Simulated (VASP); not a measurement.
# NbAs (P1) in VASP: single point with PBE

Aim: the single point of NbAs with PBE.

All numbers are computed with VASP 6.6.1; they aren't measurements. Logs are shortened: lines on timing, memory, paths and dates and some standing lists are left out, and cuts for length are marked.

## (1) The cell of the first run

The typed cell holds 4 atoms: a = 6.409 Å, b = 6.455 Å, c = 6.438 Å, α = 148.78°, β = 148.65°, γ = 45.25°.

## (2) Single point, PBE

Contents of INCAR:

```
SYSTEM = NbAs
PREC = Accurate ; ENCUT = 500
EDIFF = 1E-6 ; ISMEAR = 0
SIGMA = 0.1 ; LREAL = .FALSE.
LASPH = .TRUE. ; NELM = 120
ALGO = Normal ; ISIF = 2
LWAVE = .FALSE. ; LCHARG = .TRUE.
GGA = PE ; LELF = .TRUE.
LVHAR = .TRUE. ; NBANDS = 26
GGA_COMPAT = .FALSE.
```

Contents of KPOINTS:

```
Automatic mesh
0
G
  6 6 8
  0 0 0
```

Contents of POSCAR:

```
NbAs
1.0
   -1.7436230166      1.6507828113      5.9427283455
    1.7756799357     -1.8290808767      5.9300733784
    1.6934614828      1.8200596373     -5.9384523483
Nb As
2 2
Direct
   -0.0079306709      0.0295545637      0.0212866993
    0.7362969678      0.2570943600      0.4933701061
    0.3907257807      0.4212122179     -0.0305173919
    0.1542470904      0.6755570679      0.4995666404
```

Potentials or basis: VASP PAW PBE potentials, release 64 (Nb_sv, As).

Started as:

```
> cat potpaw_PBE.64/Nb_sv/POTCAR potpaw_PBE.64/As/POTCAR > POTCAR
> mpirun -np 1 vasp_std > vasp.out
```

OUTCAR:

```text
SYSTEM = NbAs
   PREC = Accurate
   ENCUT = 500
   EDIFF = 1E-6
   ISMEAR = 0
   LREAL = .FALSE.
   LASPH = .TRUE.
   NELM = 120
   ISIF = 2
   GGA = PE

 ion  position               nearest neighbor table
   1  0.992  0.030  0.021-   3 2.50   4 2.57   3 2.62   4 2.66   3 2.67   3 2.72
   2  0.736  0.257  0.493-   4 2.61   3 2.62   4 2.66   4 2.66   4 2.68   3 2.73
   3  0.391  0.421  0.969-   1 2.50   2 2.62   1 2.62   1 2.67   1 2.72   2 2.73
   4  0.154  0.676  0.500-   1 2.57   2 2.61   2 2.66   1 2.66   2 2.66   2 2.68

  LATTYP: Found a triclinic cell.
 ALAT       =     3.4691632668
 B/A-ratio  =     1.4266416895
 C/A-ratio  =     2.6991444745
 COS(alpha) =     0.0058309684
 COS(beta)  =     0.5464540215
 COS(gamma) =     0.7129076768

  Lattice vectors:

 A1 = (  -3.4691414185,   0.0090212394,   0.0083789699)
 A2 = (  -3.5193029523,   3.4798636880,   0.0126549671)
 A3 = (  -5.1444982866,  -5.1035827811,  -5.9302464029)

Analysis of symmetry for initial positions (statically):
=====================================================================
 Subroutine PRICEL returns:
 Original cell was already a primitive cell.

 Routine SETGRP: Setting up the symmetry group for a
 triclinic supercell.

 Subroutine GETGRP returns: Found  1 space group operations
 (whereof  1 operations were pure point group operations)
 out of a pool of  2 trial point group operations.

The static configuration has the point symmetry C_1 .

Analysis of symmetry for dynamics (positions and initial velocities):
=====================================================================
 Subroutine PRICEL returns:
 Original cell was already a primitive cell.

 Routine SETGRP: Setting up the symmetry group for a
 triclinic supercell.

 Subroutine GETGRP returns: Found  1 space group operations
 (whereof  1 operations were pure point group operations)
 out of a pool of  2 trial point group operations.

The dynamic configuration has the point symmetry C_1 .

 Subroutine INISYM returns: Found  1 space group operations
 (whereof  1 operations are pure point group operations),
 and found     1 'primitive' translations

----------------------------------------------------------------------------------------

                                     Primitive cell

  volume of cell :      71.4783

  direct lattice vectors                    reciprocal lattice vectors
    -1.743623017  1.650782811  5.942728345     0.000962843  0.288019315  0.088548806
     1.775679936 -1.829080877  5.930073378     0.288468031  0.004066136  0.083508308
     1.693461483  1.820059637 -5.938452348     0.289024548  0.292287103  0.003609004

  length of vectors
     6.409471531  6.454792511  6.437829228     0.301325312  0.300339768  0.411071727

  position of ions in fractional coordinates (direct lattice)
     0.992069329  0.029554564  0.021286699
     0.736296968  0.257094360  0.493370106
     0.390725781  0.421212218  0.969482608
     0.154247090  0.675557068  0.499566640

  ion indices of the primitive-cell ions
   primitive index   ion index
                 1           1
                 2           2
                 3           3
                 4           4

----------------------------------------------------------------------------------------

 KPOINTS: Automatic mesh

Automatic generation of k-mesh.
 Grid dimensions read from file:
 generate k-points for:    6    6    8

 Generating k-lattice:

  Cartesian coordinates                     Fractional coordinates (reciprocal lattice)
     0.000160474  0.048003219  0.014758134     0.166666667  0.000000000 -0.000000000
     0.048078005  0.000677689  0.013918051     0.000000000  0.166666667  0.000000000
     0.036128069  0.036535888  0.000451125     0.000000000 -0.000000000  0.125000000

  Length of vectors
     0.050220885  0.050056628  0.051383966

  Shift w.r.t. Gamma in fractional coordinates (k-lattice)
     0.000000000  0.000000000  0.000000000

 Subroutine IBZKPT returns following result:
 ===========================================

 Found    148 irreducible k-points:

 Following reciprocal coordinates:
            Coordinates               Weight
  0.000000  0.000000  0.000000      1.000000
  0.166667 -0.000000  0.000000      2.000000
  0.333333  0.000000 -0.000000      2.000000
  0.500000  0.000000  0.000000      1.000000
  0.000000  0.166667  0.000000      2.000000
  0.166667  0.166667  0.000000      2.000000
[... 16 lines left out ...]
  0.333333 -0.000000  0.125000      2.000000
  0.500000 -0.000000  0.125000      2.000000
 [... further k-points ...]
   k-points           NKPTS =    148   k-points in BZ     NKDIM =    148   number of bands    NBANDS=     26
   number of dos      NEDOS =    301   number of ions     NIONS =      4
   total plane-waves  NPLWV = 110592
   dimension x,y,z NGX =    48 NGY =   48 NGZ =   48
   dimension x,y,z NGXF=    96 NGYF=   96 NGZF=   96
   ions per type =               2   2
   NGX,Y,Z   is equivalent  to a cutoff of  12.45, 12.36, 12.40 a.u.
   NGXF,Y,Z  is equivalent  to a cutoff of  24.90, 24.73, 24.79 a.u.
 SYSTEM =  NbAs
   PREC   = accura    normal or accurate (medium, high low for compatibility)
   ISTART =      0    job   : 0-new  1-cont  2-samecut
   ICHARG =      2    charge: 1-file 2-atom 10-const
   ISPIN  =      1    spin polarized calculation?
   LNONCOLLINEAR =      F non collinear calculations
   LSORBIT =      F    spin-orbit coupling
   LASPH  =      T    aspherical Exc in radial PAW
   ENCUT  =  500.0 eV  36.75 Ry    6.06 a.u.  11.69 11.77 11.74*2*pi/ulx,y,z
   NELM   =    120;   NELMIN=  2; NELMDL= -5     # of ELM steps
   EDIFF  = 0.1E-05   stopping-criterion for ELM
   LREAL  =      F    real-space projection
   EDIFFG = 0.1E-04   stopping-criterion for IOM
   NSW    =      0    number of steps for IOM
   IBRION =     -1    ionic relax: 0-MD 1-quasi-New 2-CG
   NFREE  =      0    steps in history (QN), initial steepest desc. (CG)
   ISIF   =      2    stress and relaxation
   ISYM   =      2    0-nonsym 1-usesym 2-fastsym
   POTIM  = 0.5000    time-step for ionic-motion
   TEBEG  =    0.0;   TEEND  =   0.0 temperature during run
   PSTRESS=    0.0 pullay stress
   NELECT =      36.0000    total number of electrons
   NUPDOWN=      -1.0000    fix difference up-down
   EMIN   =  10.00;   EMAX   =-10.00  energy-range for DOS
   EFERMI =   0.00;   METHOD = LEGACY
   ISMEAR =     0;   SIGMA  =   0.10  broadening in eV -4-tet -1-fermi 0-gaus
   EFERMI_NEDOS =   21; number of points for ismear=-14 and -15
   IALGO  =     38    algorithm
   IMIX   =      4    mixing-type and parameters
     AMIX     =   0.40;   BMIX     =  1.00
     AMIX_MAG =   1.60;   BMIX_MAG =  1.00
  volume/ion in A,a.u.               =      17.87       120.59
  Fermi-wavevector in a.u.,A,eV,Ry     =   1.302519  2.461405 23.083055  1.696557
  Thomas-Fermi vector in A             =   2.433582
   LORBIT       =      0    0 simple, 1 ext, 2 COOP (PROOUT), +10 PAW based schemes
   GGA     = PE    functional components
   LHFCALC =     F    Hartree Fock is set to
   AEXX    =    0.0000 exact exchange contribution
   IVDW    =     0    specifies the selected vdW correction
   LEPSILON=     F    determine dielectric tensor
   LRPA    =     F    only Hartree local field effects (RPA)
 non-spin polarized calculation
 Gauss-broadening in eV      SIGMA  =   0.10
  energy-cutoff  :      500.00
  volume of cell :       71.48
 maximum number of plane-waves:      1834
   NGX = 23   NGY = 23   NGZ = 23

 number of electron      36.0000001 magnetization

 Free energy of the ion-electron system (eV)
  ---------------------------------------------------
  ext. energy  EPLUGINS =         0.00000000
  ---------------------------------------------------
  free energy    TOTEN  =       -32.39993138 eV

  energy without entropy =      -32.39866291  energy(sigma->0) =      -32.39929714

 E-fermi :   9.3157     XC(G=0): -11.7124

 val. band max:        9.2655578819   @ k =   0.1667   0.5000   0.5000
 cond. band min:       9.3623770160   @ k =   0.5000   0.0000   0.0000
 fundamental gap:      0.0968191341
 Fermi energy:         9.3156988194

 k-point     1 :       0.0000    0.0000    0.0000
  band No.  band energies     occupation
      1     -45.8908      2.00000
      2     -45.8418      2.00000
      3     -22.0703      2.00000
      4     -21.9743      2.00000
      5     -21.9696      2.00000
      6     -21.8448      2.00000
[... 18 lines left out ...]
     25      13.1390      0.00000
     26      13.3721      0.00000

 k-point     2 :       0.1667   -0.0000    0.0000
  band No.  band energies     occupation
      1     -45.8875      2.00000
      2     -45.8397      2.00000
      3     -22.0582      2.00000
      4     -22.0147      2.00000
      5     -21.9654      2.00000
      6     -21.8719      2.00000
[... 18 lines left out ...]
     25      13.4189      0.00000
     26      14.1494      0.00000

 k-point     3 :       0.3333    0.0000   -0.0000
  band No.  band energies     occupation
      1     -45.8807      2.00000
      2     -45.8357      2.00000
      3     -22.1241      2.00000
      4     -22.0140      2.00000
      5     -21.9566      2.00000
      6     -21.9397      2.00000
[... 18 lines left out ...]
     25      13.5900      0.00000
     26      15.2330      0.00000

 k-point     4 :       0.5000    0.0000    0.0000
  band No.  band energies     occupation
      1     -45.8773      2.00000
      2     -45.8337      2.00000
      3     -22.1700      2.00000
      4     -22.0298      2.00000
      5     -21.9522      2.00000
      6     -21.9339      2.00000
[... 18 lines left out ...]
     25      14.0094      0.00000
     26      15.2261      0.00000

 k-point     5 :       0.0000    0.1667    0.0000
  band No.  band energies     occupation
      1     -45.8878      2.00000
      2     -45.8393      2.00000
      3     -22.0618      2.00000
      4     -22.0119      2.00000
      5     -21.9697      2.00000
      6     -21.8894      2.00000
[... 18 lines left out ...]
     25      13.4037      0.00000
     26      14.0105      0.00000

 k-point     6 :       0.1667    0.1667    0.0000
  band No.  band energies     occupation
      1     -45.8842      2.00000
      2     -45.8375      2.00000
      3     -22.0479      2.00000
      4     -22.0215      2.00000
      5     -21.9929      2.00000
      6     -21.8860      2.00000
[... 427 lines left out ...]
 k-point    21 :       0.0000   -0.0000    0.1250
  band No.  band energies     occupation
      1     -45.8873      2.00000
      2     -45.8389      2.00000
      3     -22.0583      2.00000
      4     -22.0017      2.00000
      5     -21.9893      2.00000
      6     -21.8691      2.00000
[... 18 lines left out ...]
     25      12.8992      0.00000
     26      13.9075      0.00000

 k-point    22 :       0.1667   -0.0000    0.1250
  band No.  band energies     occupation
      1     -45.8810      2.00000
      2     -45.8348      2.00000
      3     -22.0986      2.00000
      4     -22.0198      2.00000
      5     -21.9809      2.00000
      6     -21.9297      2.00000
[... 18 lines left out ...]
     25      13.5682      0.00000
     26      14.6858      0.00000

 k-point    23 :       0.3333   -0.0000    0.1250
  band No.  band energies     occupation
      1     -45.8761      2.00000
      2     -45.8321      2.00000
      3     -22.1623      2.00000
      4     -22.0229      2.00000
      5     -21.9811      2.00000
      6     -21.9343      2.00000
[... 18 lines left out ...]
     25      13.4691      0.00000
     26      15.0486      0.00000

 k-point    24 :       0.5000   -0.0000    0.1250
  band No.  band energies     occupation
      1     -45.8775      2.00000
      2     -45.8335      2.00000
      3     -22.1388      2.00000
      4     -22.0133      2.00000
      5     -21.9787      2.00000
      6     -21.9278      2.00000
[... 18 lines left out ...]
     25      13.6721      0.00000
     26      14.8582      0.00000

 [... further k-points ...]

------------------------ aborting loop because EDIFF is reached ----------------------------------------

  FORCE on cell =-STRESS in cart. coord.  units (eV):
  Direction    XX          YY          ZZ          XY          YZ          ZX
  --------------------------------------------------------------------------------------
  -------------------------------------------------------------------------------------
  Total        0.2649343     -0.0319645     -0.6279692      1.5634885      0.3801986      0.0464099
  in kB        5.9384679     -0.7164804    -14.0758443     35.0453850      8.5221005      1.0402725
  external PRESSURE =      -2.9512856 kB  Pullay stress =       0.0000000 kB

 VOLUME and BASIS-vectors are now :
 -----------------------------------------------------------------------------
  energy-cutoff  :      500.00
  volume of cell :       71.48
      direct lattice vectors                 reciprocal lattice vectors
    -1.743623017  1.650782811  5.942728345     0.000962843  0.288019315  0.088548806
     1.775679936 -1.829080877  5.930073378     0.288468031  0.004066136  0.083508308
     1.693461483  1.820059637 -5.938452348     0.289024548  0.292287103  0.003609004

 POSITION                                       TOTAL-FORCE (eV/Angst)
 -----------------------------------------------------------------------------------
     -1.64127      1.62238      5.94445        -1.325902     -0.689784      0.080676
      0.00820      1.64318      2.97035         0.265027     -0.093200      0.063247
      1.70844      1.63909     -0.93743         0.917291      0.979911     -0.677144
      1.77662     -0.07178      1.95610         0.143585     -0.196927      0.533222
 -----------------------------------------------------------------------------------
    total drift:                                0.000218     -0.000002      0.000385

  FREE ENERGIE OF THE ION-ELECTRON SYSTEM (eV)
  ---------------------------------------------------
  free  energy   TOTEN  =       -32.3999313814 eV

  energy  without entropy=      -32.3986629055  energy(sigma->0) =      -32.39929714
```

It took 16 min on 1 thread of Oxide Virtual Turin-like, shared host; peak memory 0.43 GiB.

Results:

| Quantity | Value |
| --- | --- |
| Free energy | -32.3999 eV |
| Pressure | -0.3 GPa |
| Largest force | 1.503 eV/Å |
| Band gap on the k mesh | 0.10 eV (least direct gap 0.19 eV) |

Forces on the atoms (eV/Å):
```
Nb  -1.326 -0.690  0.081
Nb   0.265 -0.093  0.063
As   0.917  0.980 -0.677
As   0.144 -0.197  0.533
```

Stress tensor (GPa, compression positive):
```
 0.59  3.50  0.10
 3.50 -0.07  0.85
 0.10  0.85 -1.41
```

Caveat: forces of over 1 eV/Å act on the atoms, so gaps and moduli don't describe the material at rest.
